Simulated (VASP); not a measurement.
# GaAs (Cmcm) in VASP: a series of runs

Aim: see how the results for GaAs move with the level of theory and the settings. Levels: PBEsol, r2SCAN+rVV10. Tasks: single point.

Everything below comes from runs of VASP 6.6.1. Logs are shortened: lines on timing, memory, paths and dates and some standing lists are left out, and cuts for length are marked.

**1. The cell of the first run**

It takes space group Cmcm (No. 63, orthorhombic). Conventional cell: a = 3.586 Å, b = 12.206 Å, c = 3.586 Å, α = 90.00°, β = 90.00°, γ = 90.00°. Within 3.6 Å of Ga (site symmetry m2m) lie 5 As at 2.62 to 2.63 Å and 8 Ga at 3.18 to 3.59 Å. Within 3.6 Å of As (site symmetry m2m) lie 5 Ga at 2.62 to 2.63 Å and 6 As at 3.30 to 3.59 Å.

**2. Single point, PBEsol**

Contents of INCAR:

```
SYSTEM = GaAs
ALGO = Normal
EDIFF = 1E-6
ENCUT = 520
GGA = PS
ISIF = 2
ISMEAR = -1
LASPH = .TRUE.
LCHARG = .FALSE.
LREAL = .FALSE.
LWAVE = .FALSE.
NBANDS = 26
NELM = 100
PREC = Accurate
SIGMA = 0.03
```

Contents of KPOINTS:

```
k-points
0
G
  6 6 6
  0 0 0
```

Contents of POSCAR:

```
GaAs
1.0
    1.7931056535     -6.1031427137      0.0000000000
    1.7931056535      6.1031427137      0.0000000000
    0.0000000000      0.0000000000      3.5856205214
Ga As
2 2
Direct
    0.3283093892      0.6716906108      0.7500000000
    0.6716906108      0.3283093892      0.2500000000
    0.8863207269      0.1136792731      0.2500000000
    0.1136792731      0.8863207269      0.7500000000
```

Potentials or basis: VASP PAW PBE potentials, release 64 (Ga_d, As).

Run with:

```
cat potpaw_PBE.64/Ga_d/POTCAR potpaw_PBE.64/As/POTCAR > POTCAR
mpirun -np 1 vasp_std > vasp.out
```

OUTCAR:

```text
SYSTEM = GaAs
   EDIFF = 1E-6
   ENCUT = 520
   GGA = PS
   ISIF = 2
   ISMEAR = -1
   LASPH = .TRUE.
   LREAL = .FALSE.
   NELM = 100
   PREC = Accurate

 ion  position               nearest neighbor table
   1  0.328  0.672  0.750-   4 2.62   3 2.63   3 2.63   3 2.63   3 2.63
   2  0.672  0.328  0.250-   3 2.62   4 2.63   4 2.63   4 2.63   4 2.63
   3  0.886  0.114  0.250-   2 2.62   1 2.63   1 2.63   1 2.63   1 2.63
   4  0.114  0.886  0.750-   1 2.62   2 2.63   2 2.63   2 2.63   2 2.63

  LATTYP: Found a base centered orthorhombic cell.
 ALAT       =     3.5862113070
 B/A-ratio  =     3.4036715582
 C/A-ratio  =     0.9998352619

  Lattice vectors:

 A1 = (   1.7931056535,  -6.1031427137,   0.0000000000)
 A2 = (   1.7931056535,   6.1031427137,   0.0000000000)
 A3 = (   0.0000000000,   0.0000000000,   3.5856205214)

Analysis of symmetry for initial positions (statically):
=====================================================================
 Subroutine PRICEL returns:
 Original cell was already a primitive cell.

 Routine SETGRP: Setting up the symmetry group for a
 base centered orthorhombic supercell.

 Subroutine GETGRP returns: Found  8 space group operations
 (whereof  4 operations were pure point group operations)
 out of a pool of  8 trial point group operations.

The static configuration has the point symmetry C_2h.
 The point group associated with its full space group is D_2h.

Analysis of symmetry for dynamics (positions and initial velocities):
=====================================================================
 Subroutine PRICEL returns:
 Original cell was already a primitive cell.

 Routine SETGRP: Setting up the symmetry group for a
 base centered orthorhombic supercell.

 Subroutine GETGRP returns: Found  8 space group operations
 (whereof  4 operations were pure point group operations)
 out of a pool of  8 trial point group operations.

The dynamic configuration has the point symmetry C_2h.
 The point group associated with its full space group is D_2h.

 Subroutine INISYM returns: Found  8 space group operations
 (whereof  4 operations are pure point group operations),
 and found     1 'primitive' translations

----------------------------------------------------------------------------------------

                                     Primitive cell

  volume of cell :      78.4790

  direct lattice vectors                    reciprocal lattice vectors
     1.793105654 -6.103142714  0.000000000     0.278845811 -0.081925005  0.000000000
     1.793105654  6.103142714  0.000000000     0.278845811  0.081925005  0.000000000
     0.000000000  0.000000000  3.585620521     0.000000000  0.000000000  0.278891755

  length of vectors
     6.361098873  6.361098873  3.585620521     0.290631541  0.290631541  0.278891755

  position of ions in fractional coordinates (direct lattice)
     0.328309389  0.671690611  0.750000000
     0.671690611  0.328309389  0.250000000
     0.886320727  0.113679273  0.250000000
     0.113679273  0.886320727  0.750000000

  ion indices of the primitive-cell ions
   primitive index   ion index
                 1           1
                 2           2
                 3           3
                 4           4

----------------------------------------------------------------------------------------

 KPOINTS: k-points

Automatic generation of k-mesh.
 Grid dimensions read from file:
 generate k-points for:    6    6    6

 Generating k-lattice:

  Cartesian coordinates                     Fractional coordinates (reciprocal lattice)
     0.046474302 -0.013654168  0.000000000     0.166666667 -0.000000000  0.000000000
     0.046474302  0.013654168  0.000000000    -0.000000000  0.166666667  0.000000000
     0.000000000  0.000000000  0.046481959     0.000000000  0.000000000  0.166666667

  Length of vectors
     0.048438590  0.048438590  0.046481959

  Shift w.r.t. Gamma in fractional coordinates (k-lattice)
     0.000000000  0.000000000  0.000000000

 Subroutine IBZKPT returns following result:
 ===========================================

 Found     52 irreducible k-points:

 Following reciprocal coordinates:
            Coordinates               Weight
  0.000000  0.000000  0.000000      1.000000
  0.166667  0.000000  0.000000      4.000000
  0.333333  0.000000  0.000000      4.000000
  0.500000  0.000000  0.000000      2.000000
  0.166667  0.166667  0.000000      2.000000
  0.333333  0.166667  0.000000      4.000000
[... 16 lines left out ...]
  0.333333  0.333333  0.166667      4.000000
  0.500000  0.333333  0.166667      8.000000
 [... further k-points ...]
   k-points           NKPTS =     52   k-points in BZ     NKDIM =     52   number of bands    NBANDS=     26
   number of dos      NEDOS =    301   number of ions     NIONS =      4
   total plane-waves  NPLWV =  64512
   dimension x,y,z NGX =    48 NGY =   48 NGZ =   28
   dimension x,y,z NGXF=    96 NGYF=   96 NGZF=   56
   ions per type =               2   2
   NGX,Y,Z   is equivalent  to a cutoff of  12.54, 12.54, 12.98 a.u.
   NGXF,Y,Z  is equivalent  to a cutoff of  25.09, 25.09, 25.96 a.u.
 SYSTEM =  GaAs
   PREC   = accura    normal or accurate (medium, high low for compatibility)
   ISTART =      0    job   : 0-new  1-cont  2-samecut
   ICHARG =      2    charge: 1-file 2-atom 10-const
   ISPIN  =      1    spin polarized calculation?
   LNONCOLLINEAR =      F non collinear calculations
   LSORBIT =      F    spin-orbit coupling
   LASPH  =      T    aspherical Exc in radial PAW
   ENCUT  =  520.0 eV  38.22 Ry    6.18 a.u.  11.83 11.83  6.67*2*pi/ulx,y,z
   NELM   =    100;   NELMIN=  2; NELMDL= -5     # of ELM steps
   EDIFF  = 0.1E-05   stopping-criterion for ELM
   LREAL  =      F    real-space projection
   EDIFFG = 0.1E-04   stopping-criterion for IOM
   NSW    =      0    number of steps for IOM
   IBRION =     -1    ionic relax: 0-MD 1-quasi-New 2-CG
   NFREE  =      0    steps in history (QN), initial steepest desc. (CG)
   ISIF   =      2    stress and relaxation
   ISYM   =      2    0-nonsym 1-usesym 2-fastsym
   POTIM  = 0.5000    time-step for ionic-motion
   TEBEG  =    0.0;   TEEND  =   0.0 temperature during run
   PSTRESS=    0.0 pullay stress
   NELECT =      36.0000    total number of electrons
   NUPDOWN=      -1.0000    fix difference up-down
   EMIN   =  10.00;   EMAX   =-10.00  energy-range for DOS
   EFERMI =   0.00;   METHOD = LEGACY
   ISMEAR =    -1;   SIGMA  =   0.03  broadening in eV -4-tet -1-fermi 0-gaus
   EFERMI_NEDOS =   21; number of points for ismear=-14 and -15
   IALGO  =     38    algorithm
   IMIX   =      4    mixing-type and parameters
     AMIX     =   0.40;   BMIX     =  1.00
     AMIX_MAG =   1.60;   BMIX_MAG =  1.00
  volume/ion in A,a.u.               =      19.62       132.40
  Fermi-wavevector in a.u.,A,eV,Ry     =   1.262577  2.385924 21.689045  1.594100
  Thomas-Fermi vector in A             =   2.395978
   LORBIT       =      0    0 simple, 1 ext, 2 COOP (PROOUT), +10 PAW based schemes
   GGA     = PS    functional components
   LHFCALC =     F    Hartree Fock is set to
   AEXX    =    0.0000 exact exchange contribution
   IVDW    =     0    specifies the selected vdW correction
   LEPSILON=     F    determine dielectric tensor
   LRPA    =     F    only Hartree local field effects (RPA)
 non-spin polarized calculation
  energy-cutoff  :      520.00
  volume of cell :       78.48
 maximum number of plane-waves:      2137
   NGX = 23   NGY = 23   NGZ = 13

 number of electron      36.0000020 magnetization

 Free energy of the ion-electron system (eV)
  ---------------------------------------------------
  ext. energy  EPLUGINS =         0.00000000
  ---------------------------------------------------
  free energy    TOTEN  =       -16.91874535 eV

  energy without entropy =      -16.91650073  energy(sigma->0) =      -16.91762304

 E-fermi :   5.1714     XC(G=0): -10.6663

 val. band max:        5.1504401705   @ k =   0.5000   0.5000   0.0000
 cond. band min:       5.1969380336   @ k =   0.0000   0.0000   0.0000
 fundamental gap:      0.0464978631
 Fermi energy:         5.1713676243

 k-point     1 :       0.0000    0.0000    0.0000
  band No.  band energies     occupation
      1      -9.8340      2.00000
      2      -9.6921      2.00000
      3      -9.6635      2.00000
      4      -9.6473      2.00000
      5      -9.6440      2.00000
      6      -9.6206      2.00000
[... 18 lines left out ...]
     25      11.8992      0.00000
     26      12.5861      0.00000

 k-point     2 :       0.1667    0.0000    0.0000
  band No.  band energies     occupation
      1      -9.8068      2.00000
      2      -9.6793      2.00000
      3      -9.6786      2.00000
      4      -9.6549      2.00000
      5      -9.6433      2.00000
      6      -9.6280      2.00000
[... 18 lines left out ...]
     25      12.1507      0.00000
     26      12.7621      0.00000

 k-point     3 :       0.3333    0.0000    0.0000
  band No.  band energies     occupation
      1      -9.7505      2.00000
      2      -9.7008      2.00000
      3      -9.6808      2.00000
      4      -9.6585      2.00000
      5      -9.6525      2.00000
      6      -9.6293      2.00000
[... 18 lines left out ...]
     25      10.9681      0.00000
     26      12.1238      0.00000

 k-point     4 :       0.5000    0.0000    0.0000
  band No.  band energies     occupation
      1      -9.7046      2.00000
      2      -9.7032      2.00000
      3      -9.7029      2.00000
      4      -9.6969      2.00000
      5      -9.6310      2.00000
      6      -9.6288      2.00000
[... 18 lines left out ...]
     25      10.8665      0.00000
     26      11.0468      0.00000
[... 496 lines left out ...]
      1      -9.8079      2.00000
      2      -9.6803      2.00000
      3      -9.6788      2.00000
      4      -9.6530      2.00000
      5      -9.6460      2.00000
      6      -9.6263      2.00000
[... 18 lines left out ...]
     25      12.3629      0.00000
     26      12.7007      0.00000

 k-point    23 :       0.3333    0.3333    0.1667
  band No.  band energies     occupation
      1      -9.7597      2.00000
      2      -9.7387      2.00000
      3      -9.6754      2.00000
      4      -9.6628      2.00000
      5      -9.6351      2.00000
      6      -9.6212      2.00000
[... 18 lines left out ...]
     25      11.9583      0.00000
     26      13.5390      0.00000

 k-point    24 :       0.5000    0.3333    0.1667
  band No.  band energies     occupation
      1      -9.7892      2.00000
      2      -9.7031      2.00000
      3      -9.6722      2.00000
      4      -9.6598      2.00000
      5      -9.6457      2.00000
      6      -9.6165      2.00000
[... 18 lines left out ...]
     25      11.4257      0.00000
     26      12.4272      0.00000

 [... further k-points ...]

------------------------ aborting loop because EDIFF is reached ----------------------------------------

  FORCE on cell =-STRESS in cart. coord.  units (eV):
  Direction    XX          YY          ZZ          XY          YZ          ZX
  --------------------------------------------------------------------------------------
  -------------------------------------------------------------------------------------
  Total        0.1166881      0.0986234      0.1103517      0.0000000      0.0000000      0.0000000
  in kB        2.3822295      2.0134304      2.2528685      0.0000000      0.0000000      0.0000000
  external PRESSURE =       2.2161761 kB  Pullay stress =       0.0000000 kB

 VOLUME and BASIS-vectors are now :
 -----------------------------------------------------------------------------
  energy-cutoff  :      520.00
  volume of cell :       78.48
      direct lattice vectors                 reciprocal lattice vectors
     1.793105654 -6.103142714  0.000000000     0.278845811 -0.081925005  0.000000000
     1.793105654  6.103142714  0.000000000     0.278845811  0.081925005  0.000000000
     0.000000000  0.000000000  3.585620521     0.000000000  0.000000000  0.278891755

 POSITION                                       TOTAL-FORCE (eV/Angst)
 -----------------------------------------------------------------------------------
      1.79311      2.09570      2.68922         0.000000     -0.004993      0.000000
      1.79311     -2.09570      0.89641         0.000000      0.004993     -0.000000
      1.79311     -4.71554      0.89641         0.000000     -0.024691     -0.000000
      1.79311      4.71554      2.68922         0.000000      0.024691     -0.000000
 -----------------------------------------------------------------------------------
    total drift:                               -0.000000      0.000000     -0.000000

  FREE ENERGIE OF THE ION-ELECTRON SYSTEM (eV)
  ---------------------------------------------------
  free  energy   TOTEN  =       -16.9187453505 eV

  energy  without entropy=      -16.9165007305  energy(sigma->0) =      -16.91762304
```

It took 74 s on 1 thread of AMD EPYC 9R45 (Zen 5), shared host; peak memory 0.26 GiB.

What came out:

```
Free energy            : -16.9187 eV
Pressure               : 0.2 GPa
Largest force          : 0.025 eV/Å
Band gap on the k mesh : zero (bands 18 and 19 overlap by 2.31 eV)
```

Forces on the atoms (eV/Å):
```
Ga   0.000 -0.005  0.000
Ga   0.000  0.005  0.000
As   0.000 -0.025  0.000
As   0.000  0.025  0.000
```

Caveat: the PAW data sets were made with another functional, which shifts forces and pressure a little.

[end of part 1 of 2]

The gap in the log of VASP goes by the Fermi energy; the results here count the filled bands.